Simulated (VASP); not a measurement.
# SiC in VASP: further runs

Runs on SiC. Level: LDA. Tasks: single point, relaxation of the atoms, relaxation of cell and atoms.

Program: VASP 6.6.1. These are calculated values, not measurements. Logs are shortened: lines on timing, memory, paths and dates and some standing lists are left out, and cuts for length are marked.

### Step 1. The cell of the first run

It takes space group P6_3mc (No. 186, hexagonal). The conventional cell has a = 3.056 Å, b = 3.056 Å, c = 5.016 Å, α = 90.00°, β = 90.00°, γ = 120.00°. Si (site symmetry 3m) has 4 C at 1.87 to 1.89 Å within 2.5 Å. C (site symmetry 3m) has 4 Si at 1.87 to 1.89 Å within 2.5 Å.

### Step 2. Single point, LDA

Contents of INCAR:

```
SYSTEM = SiC
  PREC = Accurate
  ENCUT = 600
  EDIFF = 1E-6
  ISMEAR = -1
  SIGMA = 0.1
  LREAL = .FALSE.
  LASPH = .TRUE.
  NELM = 120
  ALGO = Normal
  ISIF = 2
  LWAVE = .FALSE.
  LCHARG = .FALSE.
  NBANDS = 16
  GGA_COMPAT = .FALSE.
```

Contents of KPOINTS:

```
Automatic mesh
0
G
  12 12 6
  0 0 0
```

Contents of POSCAR:

```
SiC
1.0
    3.0563617626      0.0000000000      0.0000000000
   -1.5281808813      2.6468869296      0.0000000000
    0.0000000000      0.0000000000      5.0159134482
Si C
2 2
Direct
    0.3333333333      0.6666666667      0.0045956371
    0.6666666667      0.3333333333      0.5045956371
    0.3333333333      0.6666666667      0.3804043629
    0.6666666667      0.3333333333      0.8804043629
```

Potentials or basis: VASP PAW LDA potentials, release 64 (Si, C).

Launch:

```
$ cat potpaw_LDA.64/Si/POTCAR potpaw_LDA.64/C/POTCAR > POTCAR
$ mpirun -np 1 vasp_std > vasp.out
```

OUTCAR:

```text
SYSTEM = SiC
   PREC = Accurate
   ENCUT = 600
   EDIFF = 1E-6
   ISMEAR = -1
   LREAL = .FALSE.
   LASPH = .TRUE.
   NELM = 120
   ISIF = 2

 ion  position               nearest neighbor table
   1  0.333  0.667  0.005-   4 1.87   4 1.87   4 1.87   3 1.89   2 3.07   2 3.07   2 3.07   2 3.07
                             2 3.07   2 3.07
   2  0.667  0.333  0.505-   3 1.87   3 1.87   3 1.87   4 1.89   1 3.07   1 3.07   1 3.07   1 3.07
                             1 3.07   1 3.07
   3  0.333  0.667  0.380-   2 1.87   2 1.87   2 1.87   1 1.89
   4  0.667  0.333  0.880-   1 1.87   1 1.87   1 1.87   2 1.89

  LATTYP: Found a hexagonal cell.
 ALAT       =     3.0563617626
 C/A-ratio  =     1.6411386602

  Lattice vectors:

 A1 = (   3.0563617626,   0.0000000000,   0.0000000000)
 A2 = (  -1.5281808813,   2.6468869296,   0.0000000000)
 A3 = (   0.0000000000,   0.0000000000,   5.0159134482)

Analysis of symmetry for initial positions (statically):
=====================================================================
 Subroutine PRICEL returns:
 Original cell was already a primitive cell.

 Routine SETGRP: Setting up the symmetry group for a
 hexagonal supercell.

 Subroutine GETGRP returns: Found 12 space group operations
 (whereof  6 operations were pure point group operations)
 out of a pool of 24 trial point group operations.

The static configuration has the point symmetry C_3v.
 The point group associated with its full space group is C_6v.

Analysis of symmetry for dynamics (positions and initial velocities):
=====================================================================
 Subroutine PRICEL returns:
 Original cell was already a primitive cell.

 Routine SETGRP: Setting up the symmetry group for a
 hexagonal supercell.

 Subroutine GETGRP returns: Found 12 space group operations
 (whereof  6 operations were pure point group operations)
 out of a pool of 24 trial point group operations.

The dynamic configuration has the point symmetry C_3v.
 The point group associated with its full space group is C_6v.

 Subroutine INISYM returns: Found 12 space group operations
 (whereof  6 operations are pure point group operations),
 and found     1 'primitive' translations

----------------------------------------------------------------------------------------

                                     Primitive cell

  volume of cell :      40.5780

  direct lattice vectors                    reciprocal lattice vectors
     3.056361763  0.000000000  0.000000000     0.327186399  0.188901156  0.000000000
    -1.528180881  2.646886930  0.000000000     0.000000000  0.377802311  0.000000000
     0.000000000  0.000000000  5.015913448     0.000000000  0.000000000  0.199365482

  length of vectors
     3.056361763  3.056361763  5.015913448     0.377802311  0.377802311  0.199365482

  position of ions in fractional coordinates (direct lattice)
     0.333333333  0.666666667  0.004595637
     0.666666667  0.333333333  0.504595637
     0.333333333  0.666666667  0.380404363
     0.666666667  0.333333333  0.880404363

  ion indices of the primitive-cell ions
   primitive index   ion index
                 1           1
                 2           2
                 3           3
                 4           4

----------------------------------------------------------------------------------------

 KPOINTS: Automatic mesh

Automatic generation of k-mesh.
 Grid dimensions read from file:
 generate k-points for:   12   12    6

 Generating k-lattice:

  Cartesian coordinates                     Fractional coordinates (reciprocal lattice)
     0.027265533  0.015741763  0.000000000     0.083333333  0.000000000  0.000000000
     0.000000000  0.031483526  0.000000000     0.000000000  0.083333333  0.000000000
     0.000000000  0.000000000  0.033227580     0.000000000  0.000000000  0.166666667

  Length of vectors
     0.031483526  0.031483526  0.033227580

  Shift w.r.t. Gamma in fractional coordinates (k-lattice)
     0.000000000  0.000000000  0.000000000

 Subroutine IBZKPT returns following result:
 ===========================================

 Found     76 irreducible k-points:

 Following reciprocal coordinates:
            Coordinates               Weight
  0.000000  0.000000  0.000000      1.000000
  0.083333  0.000000  0.000000      6.000000
  0.166667  0.000000  0.000000      6.000000
  0.250000  0.000000  0.000000      6.000000
  0.333333  0.000000  0.000000      6.000000
  0.416667  0.000000  0.000000      6.000000
[... 16 lines left out ...]
  0.250000  0.000000  0.166667     12.000000
  0.333333  0.000000  0.166667     12.000000
 [... further k-points ...]
   k-points           NKPTS =     76   k-points in BZ     NKDIM =     76   number of bands    NBANDS=     16
   number of dos      NEDOS =    301   number of ions     NIONS =      4
   total plane-waves  NPLWV =  23040
   dimension x,y,z NGX =    24 NGY =   24 NGZ =   40
   dimension x,y,z NGXF=    48 NGYF=   48 NGZF=   80
   ions per type =               2   2
   NGX,Y,Z   is equivalent  to a cutoff of  13.05, 13.05, 13.26 a.u.
   NGXF,Y,Z  is equivalent  to a cutoff of  26.11, 26.11, 26.51 a.u.
 SYSTEM =  SiC
   PREC   = accura    normal or accurate (medium, high low for compatibility)
   ISTART =      0    job   : 0-new  1-cont  2-samecut
   ICHARG =      2    charge: 1-file 2-atom 10-const
   ISPIN  =      1    spin polarized calculation?
   LNONCOLLINEAR =      F non collinear calculations
   LSORBIT =      F    spin-orbit coupling
   LASPH  =      T    aspherical Exc in radial PAW
   ENCUT  =  600.0 eV  44.10 Ry    6.64 a.u.   6.10  6.10 10.02*2*pi/ulx,y,z
   NELM   =    120;   NELMIN=  2; NELMDL= -5     # of ELM steps
   EDIFF  = 0.1E-05   stopping-criterion for ELM
   LREAL  =      F    real-space projection
   EDIFFG = 0.1E-04   stopping-criterion for IOM
   NSW    =      0    number of steps for IOM
   IBRION =     -1    ionic relax: 0-MD 1-quasi-New 2-CG
   NFREE  =      0    steps in history (QN), initial steepest desc. (CG)
   ISIF   =      2    stress and relaxation
   ISYM   =      2    0-nonsym 1-usesym 2-fastsym
   POTIM  = 0.5000    time-step for ionic-motion
   TEBEG  =    0.0;   TEEND  =   0.0 temperature during run
   PSTRESS=    0.0 pullay stress
   NELECT =      16.0000    total number of electrons
   NUPDOWN=      -1.0000    fix difference up-down
   EMIN   =  10.00;   EMAX   =-10.00  energy-range for DOS
   EFERMI =   0.00;   METHOD = LEGACY
   ISMEAR =    -1;   SIGMA  =   0.10  broadening in eV -4-tet -1-fermi 0-gaus
   EFERMI_NEDOS =   21; number of points for ismear=-14 and -15
   IALGO  =     38    algorithm
   IMIX   =      4    mixing-type and parameters
     AMIX     =   0.40;   BMIX     =  1.00
     AMIX_MAG =   1.60;   BMIX_MAG =  1.00
  volume/ion in A,a.u.               =      10.14        68.46
  Fermi-wavevector in a.u.,A,eV,Ry     =   1.200470  2.268560 19.607751  1.441129
  Thomas-Fermi vector in A             =   2.336305
   LORBIT       =      0    0 simple, 1 ext, 2 COOP (PROOUT), +10 PAW based schemes
   GGA     = CA    functional components
   LHFCALC =     F    Hartree Fock is set to
   AEXX    =    0.0000 exact exchange contribution
   IVDW    =     0    specifies the selected vdW correction
   LEPSILON=     F    determine dielectric tensor
   LRPA    =     F    only Hartree local field effects (RPA)
 non-spin polarized calculation
  energy-cutoff  :      600.00
  volume of cell :       40.58
 maximum number of plane-waves:      1377
   NGX = 13   NGY = 13   NGZ = 21

 number of electron      15.9999998 magnetization

 Free energy of the ion-electron system (eV)
  ---------------------------------------------------
  ext. energy  EPLUGINS =         0.00000000
  ---------------------------------------------------
  free energy    TOTEN  =       -33.28017001 eV

  energy without entropy =      -33.28016924  energy(sigma->0) =      -33.28016963

 E-fermi :   9.5681     XC(G=0): -11.6328

 val. band max:        8.4342099502   @ k =   0.0000   0.0000   0.0000
 cond. band min:      10.5500594746   @ k =   0.3333   0.3333   0.0000
 fundamental gap:      2.1158495243
 Fermi energy:         9.5680888383

 k-point     1 :       0.0000    0.0000    0.0000
  band No.  band energies     occupation
      1      -7.1989      2.00000
      2      -3.5091      2.00000
      3      -0.3940      2.00000
      4       7.1091      2.00000
      5       7.1091      2.00000
      6       8.3194      1.99999
[... 8 lines left out ...]
     15      17.4150      0.00000
     16      19.7511      0.00000

 k-point     2 :       0.0833    0.0000    0.0000
  band No.  band energies     occupation
      1      -7.0762      2.00000
      2      -3.4038      2.00000
      3      -0.2800      2.00000
      4       6.4216      2.00000
      5       6.8927      2.00000
      6       7.9828      2.00000
[... 8 lines left out ...]
     15      17.7162      0.00000
     16      18.8320      0.00000

 k-point     3 :       0.1667    0.0000    0.0000
  band No.  band energies     occupation
      1      -6.7108      2.00000
      2      -3.0960      2.00000
      3       0.0535      2.00000
      4       4.9163      2.00000
      5       6.4057      2.00000
      6       6.8826      2.00000
[... 8 lines left out ...]
     15      18.0180      0.00000
     16      18.3536      0.00000

 k-point     4 :       0.2500    0.0000    0.0000
  band No.  band energies     occupation
      1      -6.1134      2.00000
      2      -2.6212      2.00000
      3       0.5643      2.00000
      4       3.2583      2.00000
      5       5.5005      2.00000
      6       5.8791      2.00000
[... 8 lines left out ...]
     15      18.5307      0.00000
     16      19.2447      0.00000

 k-point     5 :       0.3333    0.0000    0.0000
  band No.  band energies     occupation
      1      -5.3102      2.00000
      2      -2.1007      2.00000
      3       0.9394      2.00000
      4       2.0911      2.00000
      5       4.0816      2.00000
      6       5.4446      2.00000
[... 8 lines left out ...]
     15      19.3915      0.00000
     16      20.5480      0.00000

 k-point     6 :       0.4167    0.0000    0.0000
  band No.  band energies     occupation
      1      -4.3822      2.00000
      2      -1.9624      2.00000
      3       0.5674      2.00000
      4       2.4149      2.00000
      5       2.8482      2.00000
      6       5.1653      2.00000
[... 8 lines left out ...]
     15      19.5414      0.00000
     16      20.7049      0.00000
[... 267 lines left out ...]
 k-point    21 :       0.0833    0.0000    0.1667
  band No.  band energies     occupation
      1      -6.9383      2.00000
      2      -3.9802      2.00000
      3       0.5142      2.00000
      4       6.5126      2.00000
      5       6.9749      2.00000
      6       7.4197      2.00000
[... 8 lines left out ...]
     15      17.4186      0.00000
     16      19.3011      0.00000

 k-point    22 :       0.1667    0.0000    0.1667
  band No.  band energies     occupation
      1      -6.5740      2.00000
      2      -3.6547      2.00000
      3       0.8114      2.00000
      4       5.0382      2.00000
      5       6.4975      2.00000
      6       6.4991      2.00000
[... 8 lines left out ...]
     15      18.2037      0.00000
     16      18.7260      0.00000

 k-point    23 :       0.2500    0.0000    0.1667
  band No.  band energies     occupation
      1      -5.9786      2.00000
      2      -3.1413      2.00000
      3       1.2059      2.00000
      4       3.4594      2.00000
      5       5.1056      2.00000
      6       5.9780      2.00000
[... 8 lines left out ...]
     15      19.2121      0.00000
     16      19.2846      0.00000

 k-point    24 :       0.3333    0.0000    0.1667
  band No.  band energies     occupation
      1      -5.1793      2.00000
      2      -2.5264      2.00000
      3       1.0618      2.00000
      4       2.6970      2.00000
      5       3.6564      2.00000
      6       5.5477      2.00000
[... 8 lines left out ...]
     15      19.8019      0.00000
     16      20.5073      0.00000

 [... further k-points ...]

------------------------ aborting loop because EDIFF is reached ----------------------------------------

  FORCE on cell =-STRESS in cart. coord.  units (eV):
  Direction    XX          YY          ZZ          XY          YZ          ZX
  --------------------------------------------------------------------------------------
  -------------------------------------------------------------------------------------
  Total        0.0584438      0.0584438      0.0641335      0.0000000      0.0000000      0.0000000
  in kB        2.3075925      2.3075925      2.5322415      0.0000000      0.0000000      0.0000000
  external PRESSURE =       2.3824755 kB  Pullay stress =       0.0000000 kB

 VOLUME and BASIS-vectors are now :
 -----------------------------------------------------------------------------
  energy-cutoff  :      600.00
  volume of cell :       40.58
      direct lattice vectors                 reciprocal lattice vectors
     3.056361763  0.000000000  0.000000000     0.327186399  0.188901156  0.000000000
    -1.528180881  2.646886930  0.000000000     0.000000000  0.377802311  0.000000000
     0.000000000  0.000000000  5.015913448     0.000000000  0.000000000  0.199365482

 POSITION                                       TOTAL-FORCE (eV/Angst)
 -----------------------------------------------------------------------------------
     -0.00000      1.76459      0.02305         0.000000      0.000000      0.000368
      1.52818      0.88230      2.53101        -0.000000      0.000000      0.000368
     -0.00000      1.76459      1.90808        -0.000000      0.000000     -0.000368
      1.52818      0.88230      4.41603         0.000000      0.000000     -0.000368
 -----------------------------------------------------------------------------------
    total drift:                               -0.000000      0.000000     -0.000118

  FREE ENERGIE OF THE ION-ELECTRON SYSTEM (eV)
  ---------------------------------------------------
  free  energy   TOTEN  =       -33.2801700145 eV

  energy  without entropy=      -33.2801692368  energy(sigma->0) =      -33.28016963
```

Wall time 25 s (1 thread of Intel Xeon (Emerald Rapids), shared host); peak memory 0.17 GiB.

Results:

* Free energy: -33.2802 eV
* Pressure: 0.2 GPa
* Band gap on the k mesh: 2.12 eV (least direct gap 3.91 eV)

Levels at points of the mesh, in eV from the valence-band top:
| k point | band 5 | band 6 | band 7 | band 8 | band 9 | band 10 | band 11 | band 12 |
| --- | --- | --- | --- | --- | --- | --- | --- | --- |
| (0.00, 0.00, 0.00) | -1.33 | -0.11 | 0.00 | 0.00 | 4.92 | 6.42 | 6.67 | 6.67 |
| (0.50, 0.00, 0.00) | -5.51 | -3.37 | -3.36 | -1.20 | 2.71 | 4.16 | 6.95 | 7.11 |
| (0.00, 0.00, 0.50) | -0.72 | -0.72 | -0.72 | -0.72 | 6.00 | 6.00 | 7.35 | 7.35 |
| (0.50, 0.00, 0.50) | -2.48 | -2.48 | -2.35 | -2.35 | 3.25 | 3.25 | 5.23 | 5.23 |

A k mesh can miss the band edges.

[end of part 1 of 2]
